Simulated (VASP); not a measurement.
# C (Cmcm) in VASP: further runs, part 2 of 2

VASP 6.6.1.

### Step 3. Single point, PBEsol

This run uses another cell than the first one, of 9.93 Å³/atom.

Contents of INCAR:

```
SYSTEM = C
PREC     = Accurate       ! precision mode
ENCUT    = 520            ! plane-wave cutoff, eV
EDIFF    = 1E-6           ! SCF threshold, eV
ISMEAR   = 0              ! smearing method
SIGMA    = 0.15           ! smearing width, eV
LREAL    = .FALSE.        ! projectors in reciprocal space
LASPH    = .TRUE.         ! aspherical terms in the spheres
NELM     = 60             ! most SCF steps
ALGO     = Normal         ! electronic algorithm
ISIF     = 2              ! what is computed and relaxed
LWAVE    = .FALSE.        ! write WAVECAR
LCHARG   = .FALSE.        ! write CHGCAR
GGA      = PS             ! functional
NBANDS   = 16             ! bands
```

Contents of KPOINTS:

```
regular mesh
0
G
  18 18 6
  0 0 0
```

Contents of POSCAR:

```
C
1.0
    2.5735558486      0.0000000000      0.0000000000
   -1.2867779243      2.1293252536      0.0000000000
    0.0000000000      0.0000000000      7.2458067263
C
4
Direct
    0.0000000000      0.0000000000      0.0025000000
    0.0000000000      0.0000000000      0.5025000000
    0.3333333333      0.6666666667      0.0025000000
    0.6666666667      0.3333333333      0.5025000000
```

Potentials or basis: VASP PAW PBE potentials, release 64 (C).

Run with:

```console
> cat potpaw_PBE.64/C/POTCAR > POTCAR
> mpirun -np 1 vasp_std > vasp.out
```

OUTCAR:

```text
SYSTEM = C
   PREC = Accurate
   ENCUT = 520
   EDIFF = 1E-6
   ISMEAR = 0
   LREAL = .FALSE.
   LASPH = .TRUE.
   NELM = 60
   ISIF = 2
   GGA = PS

 ion  position               nearest neighbor table
   1  0.000  0.000  0.002-   3 1.42   3 1.47   3 1.47
   2  0.000  0.000  0.502-   4 1.42   4 1.47   4 1.47
   3  0.333  0.667  0.002-   1 1.42   1 1.47   1 1.47
   4  0.667  0.333  0.502-   2 1.42   2 1.47   2 1.47

  Warning from LATTYP: Monoclinic adjustment (A1->A3, A2->A1, A3->A2)!
  LATTYP: Found a base centered orthorhombic cell.
 ALAT       =     2.5735558486
 B/A-ratio  =     1.6547729126
 C/A-ratio  =     2.8154845484

  Lattice vectors:

 A1 = (   1.2867779243,  -2.1293252536,   0.0000000000)
 A2 = (   1.2867779243,   2.1293252536,   0.0000000000)
 A3 = (   0.0000000000,   0.0000000000,   7.2458067263)

Analysis of symmetry for initial positions (statically):
=====================================================================
 Subroutine PRICEL returns:
 Original cell was already a primitive cell.

[... 176 lines left out ...]

 val. band max:        3.5016526082   @ k =   0.3333   0.3333   0.0000
 cond. band min:       3.7447161351   @ k =   0.3333   0.3333   0.0000
 fundamental gap:      0.2430635269
 Fermi energy:         3.6239185075

 k-point     1 :       0.0000    0.0000    0.0000
  band No.  band energies     occupation
      1     -15.4738      2.00000
      2     -15.3021      2.00000
      3      -4.2903      2.00000
      4      -2.9140      2.00000
      5       0.5450      2.00000
      6       0.5549      2.00000
[... 433 lines left out ...]
      3      -3.7368      2.00000
      4      -3.6817      2.00000
      5      -2.6027      2.00000
      6      -1.4561      2.00000
[... 8 lines left out ...]
     15      16.4391      0.00000
     16      16.4934      0.00000

 [... further k-points ...]

------------------------ aborting loop because EDIFF is reached ----------------------------------------

  FORCE on cell =-STRESS in cart. coord.  units (eV):
  Direction    XX          YY          ZZ          XY          YZ          ZX
  --------------------------------------------------------------------------------------
  -------------------------------------------------------------------------------------
  Total       -9.8212351     -1.3663661      0.0085124     -0.0000000      0.0000000      0.0000000
  in kB     -396.2911228    -55.1334691      0.3434776     -0.0000000      0.0000000      0.0000000
  external PRESSURE =    -150.3603714 kB  Pullay stress =       0.0000000 kB

 VOLUME and BASIS-vectors are now :
 -----------------------------------------------------------------------------
  energy-cutoff  :      520.00
  volume of cell :       39.71
      direct lattice vectors                 reciprocal lattice vectors
     2.573555849  0.000000000  0.000000000     0.388567437  0.234816170  0.000000000
    -1.286777924  2.129325254  0.000000000     0.000000000  0.469632339  0.000000000
     0.000000000  0.000000000  7.245806726     0.000000000  0.000000000  0.138010858

 POSITION                                       TOTAL-FORCE (eV/Angst)
 -----------------------------------------------------------------------------------
      0.00000      0.00000      0.01811        -0.000000     -0.366912      0.000000
      0.00000      0.00000      3.64102         0.000000      0.366912      0.000000
     -0.00000      1.41955      0.01811        -0.000000      0.368389      0.000000
      1.28678      0.70978      3.64102         0.000000     -0.368389      0.000000
 -----------------------------------------------------------------------------------
    total drift:                                0.000000      0.000000     -0.000011

  FREE ENERGIE OF THE ION-ELECTRON SYSTEM (eV)
  ---------------------------------------------------
  free  energy   TOTEN  =       -38.3567389380 eV

  energy  without entropy=      -38.3564181593  energy(sigma->0) =      -38.35657855
```

OSZICAR:

```text
N       E                     dE             d eps       ncg     rms          rms(c)
DAV:   1     0.312124453927E+02    0.31212E+02   -0.77363E+03 11648   0.919E+02
DAV:   2    -0.373743828347E+02   -0.68587E+02   -0.62422E+02 16432   0.180E+02
DAV:   3    -0.403036290066E+02   -0.29292E+01   -0.29134E+01 15360   0.351E+01
DAV:   4    -0.403313537811E+02   -0.27725E-01   -0.27695E-01 14880   0.405E+00
DAV:   5    -0.403318479307E+02   -0.49415E-03   -0.49411E-03 15048   0.514E-01    0.834E+00
DAV:   6    -0.388355642487E+02    0.14963E+01   -0.10192E+00 14024   0.622E+00    0.483E+00
DAV:   7    -0.383517744211E+02    0.48379E+00   -0.12534E+00 14608   0.700E+00    0.118E+00
DAV:   8    -0.383573426699E+02   -0.55682E-02   -0.59495E-02 13984   0.145E+00    0.207E-01
DAV:   9    -0.383565245183E+02    0.81815E-03   -0.15797E-03 14840   0.272E-01    0.835E-02
DAV:  10    -0.383567289289E+02   -0.20441E-03   -0.46865E-04 12880   0.130E-01    0.529E-02
DAV:  11    -0.383567375238E+02   -0.85949E-05   -0.19671E-05 14832   0.311E-02    0.814E-03
DAV:  12    -0.383567385384E+02   -0.10146E-05   -0.13784E-06 13232   0.824E-03    0.149E-03
DAV:  13    -0.383567389380E+02   -0.39957E-06   -0.24904E-07 11088   0.355E-03
   1 F= -.38356739E+02 E0= -.38356579E+02  d E =-.320779E-03
```

It took 1.9 min on 1 thread of AMD EPYC 9R45 (Zen 5), shared host; peak memory 0.24 GiB.

Results:

```
Free energy   : -38.3567 eV
Pressure      : -15.0 GPa
Largest force : 0.368 eV/Å
```

Forces in eV/Å, atoms in the order of the input:
```
C    0.000 -0.367  0.000
C    0.000  0.367  0.000
C    0.000  0.368  0.000
C    0.000 -0.368  0.000
```

Stress tensor (GPa, compression positive):
```
-39.63   0.00   0.00
  0.00  -5.51   0.00
  0.00   0.00   0.03
```

Caveat: the stress differs along the axes, from -40 to 0 GPa; this functional lacks dispersion, which binds layers or chains, so the pressure and a relaxed spacing across them are unreliable; the PAW data sets were made with another functional, which shifts forces and pressure a little.
